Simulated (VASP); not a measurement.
Write the native input for VASP 6.6.1 that does the following.

```yaml
Task: single point
Functional: LDA
Potentials_or_basis: VASP PAW LDA potentials, release 64 (Cs_sv, Ca_sv, H)
Cutoff: 500 eV
k_mesh: 4 × 4 × 4
Occupations: gaussian, width 0.01 eV
Spin: no spin polarisation
Dipole_correction: no
Further_INCAR_settings: ALGO = Normal; EDIFF = 1e-06; NBANDS = 19
```

The structure of CsCaH3 lies in POSCAR:

```
CsCaH3
1.0
    4.7412701431      0.0000000000      0.0000000000
    0.0000000000      4.7412701431      0.0000000000
    0.0000000000      0.0000000000      4.7412701431
Cs Ca H
1 1 3
Direct
    0.0000000000      0.0000000000      0.0000000000
    0.5000000000      0.5000000000      0.5000000000
    0.5000000000      0.0000000000      0.5000000000
    0.0000000000      0.5000000000      0.5000000000
    0.5000000000      0.5000000000      0.0000000000
```

The input as run:

INCAR

```
PREC     = Accurate       # precision mode
ENCUT    = 500            # plane-wave cutoff, eV
EDIFF    = 1E-6           # SCF threshold, eV
ISMEAR   = 0              # smearing method
SIGMA    = 0.01           # smearing width, eV
LREAL    = F              # projectors in reciprocal space
LASPH    = T              # aspherical terms in the spheres
NELM     = 120            # most SCF steps
ALGO     = Normal         # electronic algorithm
ISIF     = 2              # what is computed and relaxed
LWAVE    = F              # write WAVECAR
LCHARG   = T              # write CHGCAR
GGA      = CA             # functional
LELF     = T              # ELF
LVHAR    = T            
NBANDS   = 19             # bands
GGA_COMPAT= F
```

KPOINTS

```
regular mesh
0
Gamma
  4 4 4
```

Potentials or basis: VASP PAW LDA potentials, release 64 (Cs_sv, Ca_sv, H).

Command:

```bash
$ cat potpaw_LDA.64/Cs_sv/POTCAR potpaw_LDA.64/Ca_sv/POTCAR potpaw_LDA.64/H/POTCAR > POTCAR
$ mpirun -np 1 vasp_std > vasp.out
```

Results of the run:

| Quantity | Value |
| --- | --- |
| Pressure | -3.6 GPa |
| Band gap on the k mesh | 2.87 eV |

Caveat: the cell stands under tension; spin-orbit coupling is left out, which moves the levels of the heavy elements.

Wall time 37 s on 1 thread of Intel Xeon 8259CL (shared host), peak memory 0.18 GiB.
